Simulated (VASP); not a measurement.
Write the native input for VASP 6.6.1 that does the following.

```yaml
Task: single point
Functional: PBEsol
Potentials_or_basis: VASP PAW PBE potentials, release 64 (Nb_sv, As)
Cutoff: 520 eV
k_mesh: 10 × 10 × 4
Occupations: gaussian, width 0.1 eV
Spin: no spin polarisation
Dipole_correction: no
Further_INCAR_settings: ALGO = Normal; EDIFF = 1e-06; NBANDS = 46
```

The structure of NbAs lies in POSCAR:

```
NbAs
1.0
    3.4775329545      0.0000000000      0.0000000000
    0.0000000000      3.4775329545      0.0000000000
    0.0000000000      0.0000000000     11.1293583908
Nb As
4 4
Direct
    0.5000000000      0.5000000000      0.9971563994
    0.5000000000      0.0000000000      0.2471563994
    0.0000000000      0.0000000000      0.4971563994
    0.0000000000      0.5000000000      0.7471563994
    0.0000000000      0.0000000000      0.9188436006
    0.0000000000      0.5000000000      0.1688436006
    0.5000000000      0.5000000000      0.4188436006
    0.5000000000      0.0000000000      0.6688436006
```

This cell differs from its parent crystal: uniaxial strain along c: -4.0 %, then relaxed in part.

One way to write it, as run:

INCAR

```
SYSTEM = NbAs
ALGO     = Normal         ! electronic algorithm
EDIFF    = 1E-6           ! SCF threshold, eV
ENCUT    = 520            ! plane-wave cutoff, eV
GGA      = PS             ! functional
ISIF     = 2              ! what is computed and relaxed
ISMEAR   = 0              ! smearing method
LASPH    = .True.         ! aspherical terms in the spheres
LCHARG   = .False.        ! write CHGCAR
LREAL    = .False.        ! projectors in reciprocal space
LWAVE    = .False.        ! write WAVECAR
NBANDS   = 46             ! bands
NELM     = 100            ! most SCF steps
PREC     = Accurate       ! precision mode
SIGMA    = 0.1            ! smearing width, eV
```

KPOINTS

```
k-points
0
Gamma
  10 10 4
  0 0 0
```

Potentials or basis: VASP PAW PBE potentials, release 64 (Nb_sv, As).

Command:

```sh
$ cat potpaw_PBE.64/Nb_sv/POTCAR potpaw_PBE.64/As/POTCAR > POTCAR
$ mpirun -np 1 vasp_std > vasp.out
```

Results of the run:

The pressure is 2.7 GPa. The band gap on the k mesh is zero (bands 36 and 37 overlap by 0.03 eV).

Caveat: the cell differs from its parent crystal (uniaxial strain along c: -4.0 %, then relaxed in part); the stress differs along the axes, from 0 to 8 GPa; the PAW data sets were made with another functional, which shifts forces and pressure a little.

Wall time 3 min on 1 thread of Intel(R) Xeon(R) 6975P-C (Granite Rapids), with other jobs on the host, peak memory 0.43 GiB.
